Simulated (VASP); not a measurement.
# Hf3N4 (Fd-3m) in VASP: further runs, part 2 of 2

VASP 6.6.1.

## Step 4: Single point, PBEsol (14.34 Å³/atom)

This run uses another cell than the first one, of 14.34 Å³/atom.

The input, INCAR:

```
SYSTEM = Hf3N4
ALGO = Normal
EDIFF = 1E-6
ENCUT = 600
GGA = PS
GGA_COMPAT = .FALSE.
ISIF = 2
ISMEAR = 0
LASPH = .TRUE.
LCHARG = .FALSE.
LREAL = .FALSE.
LWAVE = .FALSE.
NBANDS = 63
NELM = 120
PREC = Accurate
SIGMA = 0.02
```

The input, KPOINTS:

```
k-points
0
G
  6 6 6
  0 0 0
```

The input, POSCAR:

```
Hf3N4
1.0
    0.0000000000      4.6476452532      4.6476452532
    4.6476452532      0.0000000000      4.6476452532
    4.6476452532      4.6476452532      0.0000000000
Hf N
6 8
Direct
    0.6250000000      0.6250000000      0.1250000000
    0.6250000000      0.6250000000      0.6250000000
    0.2500000000      0.2500000000      0.2500000000
    0.6250000000      0.1250000000      0.6250000000
    0.0000000000      0.0000000000      0.0000000000
    0.1250000000      0.6250000000      0.6250000000
    0.8669322130      0.8669322130      0.3992033610
    0.8669322130      0.3992033610      0.8669322130
    0.3992033610      0.8669322130      0.8669322130
    0.8669322130      0.8669322130      0.8669322130
    0.3830677870      0.3830677870      0.3830677870
    0.8507966390      0.3830677870      0.3830677870
    0.3830677870      0.3830677870      0.8507966390
    0.3830677870      0.8507966390      0.3830677870
```

Potentials or basis: VASP PAW PBE potentials, release 64 (Hf_pv, N).

On the command line:

```
$ cat potpaw_PBE.64/Hf_pv/POTCAR potpaw_PBE.64/N/POTCAR > POTCAR
$ mpirun -np 1 vasp_std > vasp.out
```

OUTCAR:

```text
SYSTEM = Hf3N4
   EDIFF = 1E-6
   ENCUT = 600
   GGA = PS
   ISIF = 2
   ISMEAR = 0
   LASPH = .TRUE.
   LREAL = .FALSE.
   NELM = 120
   PREC = Accurate

 ion  position               nearest neighbor table
   1  0.625  0.625  0.125-  10 2.25  11 2.25   8 2.25   9 2.25  12 2.25  14 2.25   2 3.29   2 3.29
                             4 3.29   6 3.29   4 3.29   6 3.29   5 3.85   3 3.85   3 3.85   5 3.85
   2  0.625  0.625  0.625-   7 2.25   8 2.25   9 2.25  12 2.25  13 2.25  14 2.25   1 3.29   4 3.29
                             6 3.29   1 3.29   4 3.29   6 3.29   3 3.85   5 3.85   3 3.85   5 3.85
   3  0.250  0.250  0.250-  12 2.14  13 2.14  14 2.14  11 2.14   4 3.85   6 3.85   1 3.85   2 3.85
[... 1281 lines left out ...]
     4.647645253  0.000000000  4.647645253     0.107581361 -0.107581361  0.107581361
     4.647645253  4.647645253  0.000000000     0.107581361  0.107581361 -0.107581361

 POSITION                                       TOTAL-FORCE (eV/Angst)
 -----------------------------------------------------------------------------------
      3.48573      3.48573      5.80956        -0.000000     -0.000000     -0.000000
      5.80956      5.80956      5.80956        -0.000000     -0.000000     -0.000000
      2.32382      2.32382      2.32382        -0.000000     -0.000000     -0.000000
      3.48573      5.80956      3.48573        -0.000000     -0.000000     -0.000000
      0.00000      0.00000      0.00000        -0.000000     -0.000000     -0.000000
      5.80956      3.48573      3.48573        -0.000000     -0.000000     -0.000000
      5.88455      5.88455      8.05839         0.018066      0.018066     -0.018066
      5.88455      8.05839      5.88455         0.018066     -0.018066      0.018066
      8.05839      5.88455      5.88455        -0.018066      0.018066      0.018066
      8.05839      8.05839      8.05839        -0.018066     -0.018066     -0.018066
      3.56073      3.56073      3.56073         0.018066      0.018066      0.018066
      3.56073      5.73456      5.73456         0.018066     -0.018066     -0.018066
      5.73456      5.73456      3.56073        -0.018066     -0.018066      0.018066
      5.73456      3.56073      5.73456        -0.018066      0.018066     -0.018066
 -----------------------------------------------------------------------------------
    total drift:                                0.000000      0.000000      0.000000

  FREE ENERGIE OF THE ION-ELECTRON SYSTEM (eV)
  ---------------------------------------------------
  free  energy   TOTEN  =      -155.1007818141 eV

  energy  without entropy=     -155.1007818141  energy(sigma->0) =     -155.10078181
```

OSZICAR:

```text
N       E                     dE             d eps       ncg     rms          rms(c)
DAV:   1     0.595268572182E+03    0.59527E+03   -0.58337E+04  2016   0.171E+03
DAV:   2    -0.129782219405E+03   -0.72505E+03   -0.69458E+03  2432   0.426E+02
DAV:   3    -0.182589383216E+03   -0.52807E+02   -0.52350E+02  2376   0.966E+01
DAV:   4    -0.183808377654E+03   -0.12190E+01   -0.12126E+01  2480   0.157E+01
DAV:   5    -0.183841066780E+03   -0.32689E-01   -0.32631E-01  2416   0.216E+00    0.118E+02
DAV:   6    -0.155768831831E+03    0.28072E+02   -0.17112E+02  2326   0.392E+01    0.955E+01
DAV:   7    -0.155247383011E+03    0.52145E+00   -0.12519E+01  2424   0.134E+01    0.591E+01
DAV:   8    -0.155217071104E+03    0.30312E-01   -0.91614E-01  2426   0.426E+00    0.194E+01
DAV:   9    -0.155105424635E+03    0.11165E+00   -0.59776E-01  2440   0.265E+00    0.537E+00
DAV:  10    -0.155101870466E+03    0.35542E-02   -0.21581E-02  2448   0.673E-01    0.244E+00
DAV:  11    -0.155101268047E+03    0.60242E-03   -0.18914E-03  2440   0.177E-01    0.192E+00
DAV:  12    -0.155100854059E+03    0.41399E-03   -0.68038E-03  2480   0.267E-01    0.172E-01
DAV:  13    -0.155100791078E+03    0.62981E-04   -0.55262E-04  2360   0.887E-02    0.218E-01
DAV:  14    -0.155100787909E+03    0.31691E-05   -0.23699E-05  2632   0.192E-02    0.142E-01
DAV:  15    -0.155100783122E+03    0.47874E-05   -0.15721E-05  2632   0.145E-02    0.868E-02
DAV:  16    -0.155100781772E+03    0.13498E-05   -0.44266E-06  2368   0.788E-03    0.172E-02
DAV:  17    -0.155100781814E+03   -0.42222E-07   -0.19395E-07  1344   0.212E-03
   1 F= -.15510078E+03 E0= -.15510078E+03  d E =-.466985E-31
```

Run time: 7.9 min. Hardware: 1 thread of Oxide Virtual Turin-like, shared host; peak memory 0.46 GiB.

Results:

```yaml
Free_energy: -155.1008 eV
Pressure: -19.5 GPa
Largest_force: 0.031 eV/Å
Band_gap_on_the_k_mesh: 0.94 eV (least direct gap 1.10 eV)
```

Forces on the atoms (eV/Å):
```
Hf   0.000  0.000  0.000
Hf   0.000  0.000  0.000
Hf   0.000  0.000  0.000
Hf   0.000  0.000  0.000
Hf   0.000  0.000  0.000
Hf   0.000  0.000  0.000
N    0.018  0.018 -0.018
N    0.018 -0.018  0.018
N   -0.018  0.018  0.018
N   -0.018 -0.018 -0.018
N    0.018  0.018  0.018
N    0.018 -0.018 -0.018
N   -0.018 -0.018  0.018
N   -0.018  0.018 -0.018
```

Levels at points of the mesh, in eV from the valence-band top:
| k point | band 47 | band 48 | band 49 | band 50 | band 51 | band 52 | band 53 | band 54 |
| --- | --- | --- | --- | --- | --- | --- | --- | --- |
| (0.00, 0.00, 0.00) | -0.57 | -0.15 | -0.15 | -0.15 | 0.94 | 0.94 | 2.54 | 3.47 |
| (0.50, 0.00, 0.00) | -1.31 | -0.49 | -0.49 | -0.16 | 2.22 | 2.62 | 2.62 | 3.28 |
| (0.50, 0.50, 0.00) | -1.33 | -1.33 | 0.00 | 0.00 | 2.50 | 2.50 | 2.88 | 2.88 |

Caveat: the cell stands under tension; the PAW data sets were made with another functional, which shifts forces and pressure a little; spin-orbit coupling is left out, which moves the levels of the heavy elements.

## Step 5: Overview

| cell | gap on the mesh (eV) | pressure (GPa) | largest force (eV/Å) |
| --- | --- | --- | --- |
| a = 6.430 Å, angles 60.0°, 14 atoms, atomic positions A | 0.85 | -8.0 | 0.04 |
| a = 6.492 Å, angles 60.0°, 14 atoms, atomic positions B | 0.89 | -13.5 | 0.04 |
| a = 6.573 Å, angles 60.0°, 14 atoms, atomic positions C | 0.94 | -19.5 | 0.03 |

Alike in all rows: task single point; level PBEsol; potentials or basis VASP PAW PBE potentials, release 64 (Hf_pv, N); no spin polarisation; k mesh 6 × 6 × 6; cutoff (eV) 600; smearing gaussian 0.02 eV.

Caveats: the cell stands under tension; the PAW data sets were made with another functional, which shifts forces and pressure a little; spin-orbit coupling is left out, which moves the levels of the heavy elements.

Absolute energies hang on the potentials; compare differences alone.
